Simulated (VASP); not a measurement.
# Ba2YBiBr6 (Fm-3m) in VASP: single point with PBE

Aim: the single point of Ba2YBiBr6 with PBE.

Everything below comes from runs of VASP 6.6.1. Logs are shortened: lines on timing, memory, paths and dates and some standing lists are left out, and cuts for length are marked.

### Step 1. The cell of the first run

It takes space group Fm-3m (No. 225, cubic). The conventional cell has a = 10.365 Å, b = 10.365 Å, c = 10.365 Å, α = 90.00°, β = 90.00°, γ = 90.00°. Within 4.8 Å of Ba (site symmetry -43m) lie 12 Br at 3.66 Å and 4 Bi at 4.49 Å and 4 Y at 4.49 Å. Bi (site symmetry m-3m) has 6 Br at 2.55 Å within 3.4 Å. Y (site symmetry m-3m) has 6 Br at 2.63 Å within 3.5 Å. Within 3.4 Å of Br (site symmetry 4mm) lie 1 Bi at 2.55 Å and 1 Y at 2.63 Å.

### Step 2. Single point, PBE

File INCAR:

```
SYSTEM = Ba2YBiBr6
ALGO     = Normal         ! electronic algorithm
EDIFF    = 1E-6           ! SCF threshold, eV
ENCUT    = 500            ! plane-wave cutoff, eV
GGA      = PE             ! functional
GGA_COMPAT= .False.      
ISIF     = 2              ! what is computed and relaxed
ISMEAR   = 1              ! smearing method
LASPH    = .True.         ! aspherical terms in the spheres
LCHARG   = .False.        ! write CHGCAR
LREAL    = .False.        ! projectors in reciprocal space
LWAVE    = .False.        ! write WAVECAR
NBANDS   = 55             ! bands
NELM     = 120            ! most SCF steps
PREC     = Accurate       ! precision mode
SIGMA    = 0.0676         ! smearing width, eV
```

File KPOINTS:

```
k-points
0
Gamma
  6 6 6
  0 0 0
```

File POSCAR:

```
Ba2YBiBr6
1.0
    0.0000000000      5.1824540000      5.1824540000
    5.1824540000      0.0000000000      5.1824540000
    5.1824540000      5.1824540000      0.0000000000
Ba Bi Y Br
2 1 1 6
Direct
    0.2500000000      0.2500000000      0.2500000000
    0.7500000000      0.7500000000      0.7500000000
    0.0000000000      0.0000000000      0.0000000000
    0.5000000000      0.5000000000      0.5000000000
    0.7540000000      0.2460000000      0.2460000000
    0.2460000000      0.7540000000      0.2460000000
    0.2460000000      0.7540000000      0.7540000000
    0.7540000000      0.2460000000      0.7540000000
    0.2460000000      0.2460000000      0.7540000000
    0.7540000000      0.7540000000      0.2460000000
```

Potentials or basis: VASP PAW PBE potentials, release 64 (Ba_sv, Bi_d, Y_sv, Br).

Started as:

```bash
> cat potpaw_PBE.64/Ba_sv/POTCAR potpaw_PBE.64/Bi_d/POTCAR potpaw_PBE.64/Y_sv/POTCAR potpaw_PBE.64/Br/POTCAR > POTCAR
> mpirun -np 1 vasp_std > vasp.out
```

OUTCAR:

```text
SYSTEM = Ba2YBiBr6
   EDIFF = 1E-6
   ENCUT = 500
   GGA = PE
   ISIF = 2
   ISMEAR = 1
   LASPH = .True.
   LREAL = .False.
   NELM = 120
   PREC = Accurate

 ion  position               nearest neighbor table
   1  0.250  0.250  0.250-   5 3.66   8 3.66  10 3.66   6 3.66   7 3.66  10 3.66   7 3.66   8 3.66
                             9 3.66   5 3.66   6 3.66   9 3.66   4 4.49   4 4.49   4 4.49   4 4.49
   2  0.750  0.750  0.750-   7 3.66   8 3.66  10 3.66   5 3.66   6 3.66  10 3.66   5 3.66   8 3.66
                             9 3.66   6 3.66   7 3.66   9 3.66   4 4.49   4 4.49   4 4.49   4 4.49
   3  0.000  0.000  0.000-   5 2.55   6 2.55   7 2.55   8 2.55   9 2.55  10 2.55
   4  0.500  0.500  0.500-   5 2.63   6 2.63   7 2.63   8 2.63   9 2.63  10 2.63   1 4.49   1 4.49
                             1 4.49   2 4.49   1 4.49   2 4.49   2 4.49   2 4.49
   5  0.754  0.246  0.246-   3 2.55   4 2.63   1 3.66   2 3.66   2 3.66   1 3.66
   6  0.246  0.754  0.246-   3 2.55   4 2.63   1 3.66   2 3.66   2 3.66   1 3.66
   7  0.246  0.754  0.754-   3 2.55   4 2.63   2 3.66   2 3.66   1 3.66   1 3.66
   8  0.754  0.246  0.754-   3 2.55   4 2.63   2 3.66   2 3.66   1 3.66   1 3.66
   9  0.246  0.246  0.754-   3 2.55   4 2.63   1 3.66   2 3.66   2 3.66   1 3.66
  10  0.754  0.754  0.246-   3 2.55   4 2.63   2 3.66   2 3.66   1 3.66   1 3.66

  LATTYP: Found a face centered cubic cell.
 ALAT       =    10.3649080000

  Lattice vectors:

 A1 = (   0.0000000000,   5.1824540000,   5.1824540000)
 A2 = (   5.1824540000,   0.0000000000,   5.1824540000)
 A3 = (   5.1824540000,   5.1824540000,   0.0000000000)

Analysis of symmetry for initial positions (statically):
=====================================================================
 Subroutine PRICEL returns:
 Original cell was already a primitive cell.

 Routine SETGRP: Setting up the symmetry group for a
 face centered cubic supercell.

 Subroutine GETGRP returns: Found 48 space group operations
 (whereof 48 operations were pure point group operations)
 out of a pool of 48 trial point group operations.

The static configuration has the point symmetry O_h .

Analysis of symmetry for dynamics (positions and initial velocities):
=====================================================================
 Subroutine PRICEL returns:
 Original cell was already a primitive cell.

 Routine SETGRP: Setting up the symmetry group for a
 face centered cubic supercell.

 Subroutine GETGRP returns: Found 48 space group operations
 (whereof 48 operations were pure point group operations)
 out of a pool of 48 trial point group operations.
[... 118 lines left out ...]
   PSTRESS=    0.0 pullay stress
   NELECT =      88.0000    total number of electrons
   NUPDOWN=      -1.0000    fix difference up-down
   EMIN   =  10.00;   EMAX   =-10.00  energy-range for DOS
   EFERMI =   0.00;   METHOD = LEGACY
   ISMEAR =     1;   SIGMA  =   0.07  broadening in eV -4-tet -1-fermi 0-gaus
   EFERMI_NEDOS =   21; number of points for ismear=-14 and -15
   IALGO  =     38    algorithm
   IMIX   =      4    mixing-type and parameters
     AMIX     =   0.40;   BMIX     =  1.00
     AMIX_MAG =   1.60;   BMIX_MAG =  1.00
  volume/ion in A,a.u.               =      27.84       187.86
  Fermi-wavevector in a.u.,A,eV,Ry     =   1.115211  2.107443 16.921497  1.243695
  Thomas-Fermi vector in A             =   2.251813
   LORBIT       =      0    0 simple, 1 ext, 2 COOP (PROOUT), +10 PAW based schemes
   GGA     = PE    functional components
   LHFCALC =     F    Hartree Fock is set to
   AEXX    =    0.0000 exact exchange contribution
   IVDW    =     0    specifies the selected vdW correction
   LEPSILON=     F    determine dielectric tensor
   LRPA    =     F    only Hartree local field effects (RPA)
 non-spin polarized calculation
 Methfessel and Paxton  Order N= 1 SIGMA  =   0.07
  energy-cutoff  :      500.00
  volume of cell :      278.38
 maximum number of plane-waves:      7120
 NGX is ok and might be reduce to    54

 number of electron      88.0000000 magnetization

 Free energy of the ion-electron system (eV)
  ---------------------------------------------------
  ext. energy  EPLUGINS =         0.00000000
  ---------------------------------------------------
  free energy    TOTEN  =       -28.54858288 eV

  energy without entropy =      -28.55292730  energy(sigma->0) =      -28.55003102

 E-fermi :   6.7180     XC(G=0):  -9.4156

 val. band max:        6.7010795145   @ k =  -0.3333   0.1667   0.0000
 cond. band min:       6.7548169328   @ k =   0.5000   0.1667   0.0000
 fundamental gap:      0.0537374183
 Fermi energy:         6.7179924418

 k-point     1 :       0.0000    0.0000    0.0000
  band No.  band energies     occupation
      1     -36.6598      2.00000
      2     -23.5086      2.00000
      3     -23.5012      2.00000
      4     -18.8590      2.00000
      5     -18.8590      2.00000
      6     -18.6267      2.00000
[... 917 lines left out ...]
     54       8.5127      0.00000
     55       8.6044      0.00000

------------------------ aborting loop because EDIFF is reached ----------------------------------------

  FORCE on cell =-STRESS in cart. coord.  units (eV):
  Direction    XX          YY          ZZ          XY          YZ          ZX
  --------------------------------------------------------------------------------------
  -------------------------------------------------------------------------------------
  Total       30.7581812     30.7581812     30.7581812      0.0000000      0.0000000      0.0000000
  in kB      177.0251085    177.0251085    177.0251085      0.0000000      0.0000000      0.0000000
  external PRESSURE =     177.0251085 kB  Pullay stress =       0.0000000 kB

 VOLUME and BASIS-vectors are now :
 -----------------------------------------------------------------------------
  energy-cutoff  :      500.00
  volume of cell :      278.38
      direct lattice vectors                 reciprocal lattice vectors
     0.000000000  5.182454000  5.182454000    -0.096479390  0.096479390  0.096479390
     5.182454000  0.000000000  5.182454000     0.096479390 -0.096479390  0.096479390
     5.182454000  5.182454000  0.000000000     0.096479390  0.096479390 -0.096479390

 POSITION                                       TOTAL-FORCE (eV/Angst)
 -----------------------------------------------------------------------------------
      2.59123      2.59123      2.59123         0.000000      0.000000      0.000000
      7.77368      7.77368      7.77368         0.000000      0.000000     -0.000000
      0.00000      0.00000      0.00000         0.000000      0.000000      0.000000
      5.18245      5.18245      5.18245         0.000000      0.000000      0.000000
      2.54977      5.18245      5.18245         2.436862      0.000000      0.000000
      5.18245      2.54977      5.18245         0.000000      2.436862      0.000000
      7.81514      5.18245      5.18245        -2.436862      0.000000      0.000000
      5.18245      7.81514      5.18245         0.000000     -2.436862      0.000000
      5.18245      5.18245      2.54977         0.000000      0.000000      2.436862
      5.18245      5.18245      7.81514         0.000000      0.000000     -2.436862
 -----------------------------------------------------------------------------------
    total drift:                                0.000000     -0.000000      0.000000

  FREE ENERGIE OF THE ION-ELECTRON SYSTEM (eV)
  ---------------------------------------------------
  free  energy   TOTEN  =       -28.5485828780 eV

  energy  without entropy=      -28.5529273033  energy(sigma->0) =      -28.55003102
```

OSZICAR:

```text
N       E                     dE             d eps       ncg     rms          rms(c)
DAV:   1     0.772862305577E+03    0.77286E+03   -0.39088E+04  1760   0.145E+03
DAV:   2     0.549641823299E+02   -0.71790E+03   -0.69564E+03  2087   0.344E+02
DAV:   3    -0.239890159524E+02   -0.78953E+02   -0.77826E+02  2203   0.124E+02
DAV:   4    -0.289658155428E+02   -0.49768E+01   -0.48817E+01  3033   0.278E+01
DAV:   5    -0.291267794853E+02   -0.16096E+00   -0.15824E+00  2458   0.360E+00    0.421E+01
DAV:   6    -0.285716706168E+02    0.55511E+00   -0.22638E+00  2873   0.656E+00    0.249E+01
DAV:   7    -0.285952733220E+02   -0.23603E-01   -0.11756E+00  2090   0.374E+00    0.559E+00
DAV:   8    -0.285506363130E+02    0.44637E-01   -0.35644E-01  2313   0.165E+00    0.111E+00
DAV:   9    -0.285480070183E+02    0.26293E-02   -0.41507E-02  2561   0.740E-01    0.436E-01
DAV:  10    -0.285483317718E+02   -0.32475E-03   -0.46412E-03  2328   0.200E-01    0.197E-01
DAV:  11    -0.285485293227E+02   -0.19755E-03   -0.33608E-04  2402   0.799E-02    0.871E-02
DAV:  12    -0.285485770176E+02   -0.47695E-04   -0.86475E-05  2344   0.412E-02    0.153E-02
DAV:  13    -0.285485812843E+02   -0.42666E-05   -0.92040E-06  2136   0.122E-02    0.654E-03
DAV:  14    -0.285485829341E+02   -0.16498E-05   -0.40126E-06  1720   0.934E-03    0.290E-03
DAV:  15    -0.285485828780E+02    0.56059E-07   -0.46388E-07  1376   0.357E-03
   1 F= -.28548583E+02 E0= -.28550031E+02  d E =0.434443E-02
```

stdout:

```text
POSCAR found type information on POSCAR BaBiY Br
 POSCAR found :  4 types and      10 ions
 scaLAPACK will be used
 LDA part: xc-table for (Slater+PW92), standard interpolation
 POSCAR, INCAR and KPOINTS ok, starting setup
 FFT: planning ... GRIDC
 FFT: planning ... GRID_SOFT
 FFT: planning ... GRID
 WAVECAR not read
 entering main loop
```

Run time: 6.1 min. Hardware: 1 thread of Intel Xeon 8481C, shared host; peak memory 0.56 GiB.

What came out:

| Quantity | Value |
| --- | --- |
| Free energy | -28.5486 eV |
| Pressure | 17.7 GPa |
| Largest force | 2.437 eV/Å |
| Band gap on the k mesh | zero (bands 44 and 45 overlap by 1.25 eV) |

Forces on the atoms (eV/Å):
```
Ba   0.000  0.000  0.000
Ba   0.000  0.000  0.000
Bi   0.000  0.000  0.000
Y    0.000  0.000  0.000
Br   2.437  0.000  0.000
Br   0.000  2.437  0.000
Br  -2.437  0.000  0.000
Br   0.000 -2.437  0.000
Br   0.000  0.000  2.437
Br   0.000  0.000 -2.437
```

Levels at points of the mesh, in eV from the Fermi level:
```csv
k point,band 41,band 42,band 43,band 44,band 45,band 46
"(0.00, 0.00, 0.00)",-4.97,-4.95,-0.64,-0.63,-0.63,-0.57
"(0.50, 0.00, 0.00)",-5.32,-3.51,-0.64,-0.14,-0.14,0.36
"(0.50, 0.50, 0.00)",-5.03,-4.46,0.13,0.62,0.72,1.02
```

Caveat: the cell stands under pressure; spin-orbit coupling is left out, which moves the levels of the heavy elements; forces of over 1 eV/Å act on the atoms, so gaps and moduli don't describe the material at rest.

The gap in the log of VASP goes by the Fermi energy; the results here count the filled bands.